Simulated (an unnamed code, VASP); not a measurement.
# GeW4 in VASP and in the unnamed code

The input INCAR:

```
SYSTEM = GeW4
ALGO = All
EDIFF = 1E-6
ENCUT = 620
GGA = PE
GGA_COMPAT = .FALSE.
ISEARCH = 1
ISIF = 2
ISMEAR = 0
KPAR = 4
LASPH = .TRUE.
LCHARG = .FALSE.
LREAL = .FALSE.
LWAVE = .FALSE.
NBANDS = 43
NELM = 300
PREC = Accurate
SIGMA = 0.1
```

KPOINTS

```
k-points
0
G
  3 3 4
  0 0 0
```

POSCAR

```
GeW4
1.0
    6.4876416700      0.0000000000      0.0000000000
   -3.2438208400      5.6184625000      0.0000000000
    0.0000000000      0.0000000000      5.5367606100
Ge W
1 4
Direct
    0.0000000000      0.0000000000      0.0000000000
    0.5000000000      0.0000000000      0.5000000000
    0.0000000000      0.5000000000      0.5000000000
    0.5000000000      0.5000000000      0.5000000000
    0.0000000000      0.0000000000      0.5000000000
```

Input for the unnamed code:

```yaml
crystal:
  lattice:
    - [6.48764167, 0.0, 0.0]
    - [-3.24382084, 5.6184625, 0.0]
    - [0.0, 0.0, 5.53676061]
  atoms:
    - { symbol: Ge, position: [0.0, 0.0, 0.0] }
    - { symbol: W, position: [0.5, 0.0, 0.5] }
    - { symbol: W, position: [0.0, 0.5, 0.5] }
    - { symbol: W, position: [0.5, 0.5, 0.5] }
    - { symbol: W, position: [0.0, 0.0, 0.5] }
basis:
  ecutwfc: 420
kpoints:
  mp_grid: { grid: [3, 3, 4] }
hamiltonian:
  xc: pbe
scf:
  occupations: { method: gaussian, width: 0.1 }
  lower_state_search: "off"
output:
  forces: true
  stress: true
  eigenvalues: true
```

Alike in both runs: task single point; functional PBE; k mesh 3 × 3 × 4; occupations gaussian, width 0.1 eV; no spin polarisation.

|  | VASP | unnamed code |
| --- | --- | --- |
| version | VASP 6.6.1 | unnamed code |
| potentials or method | VASP PAW PBE potentials, release 64 (Ge_d, W_sv) | scalar-relativistic, plane waves, PAW |
| plane-wave cutoff (eV) | 620 | 420 |
| valence electrons in the cell | 70 | 70 |

```csv
,VASP,unnamed code,unnamed code less VASP
gap on the k mesh at the Fermi level (eV),none,none,-
pressure (GPa),-22.3,-22.3,-0.02
"traceless stress, the component that is largest in VASP (GPa)",13.37,13.37,+0.007
```

A gap of «none» marks a metal or a gap that the smearing closes. With one functional, cell and mesh, what is left measures potentials, basis and numerics.

The k mesh is coarse, so the values compare programs but aren't converged. Neither program's run includes spin-orbit coupling.

Run times:

- unnamed code: 4.8 s of wall time on 1 thread of an Arm Neoverse V1, started by `dft run input.yaml --threads 1 --pin off --max-ram 2560MiB --backend cpu --events-out ev --progress --plain --runs-dir out`.

Each run was timed once on a host shared with other jobs, which can slow it. A time includes anything else that the run computed. The unnamed code was a development build. These times show the scale of the cost.
